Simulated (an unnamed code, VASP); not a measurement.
**CsCl: VASP beside the unnamed code**

```xyz
2
Lattice="4.1368 0.0000 0.0000 0.0000 4.1368 0.0000 0.0000 0.0000 4.1368" Properties=species:S:1:pos:R:3 pbc="T T T"
Cs    0.0000    0.0000    0.0000
Cl    2.0684    2.0684    2.0684
```

Alike in both runs: task single point; functional r2SCAN; k mesh 4 × 4 × 4; occupations gaussian, width 0.5 eV; no spin polarisation.

|  | VASP | unnamed code |
| --- | --- | --- |
| version | VASP 6.6.1 | unnamed code |
| potentials or method | VASP PAW PBE potentials, release 64 (Cs_sv, Cl) | plane waves |
| plane-wave cutoff (eV) | 550 | 500 |
| valence electrons in the cell | 16 | 16 |

```csv
,VASP,unnamed code,unnamed code less VASP
gap on the k mesh at the Fermi level (eV),5.91,5.91,+0.003
pressure (GPa),0.1,0.1,-0.04
```

VASP's potentials were made for PBE, not for r2SCAN.

Spin-orbit coupling is off throughout.

Time and hardware:

- unnamed code: 0.81 s of wall time on 4 threads of an Arm Neoverse V2, started by `dft run input.yaml --threads 4 --pin off --max-ram 5529MiB --backend cpu --events-out ev --progress --plain --runs-dir out`.

Each run was timed once on a host shared with other jobs, which can slow it. A time includes anything else that the run computed. The unnamed code was a development build.
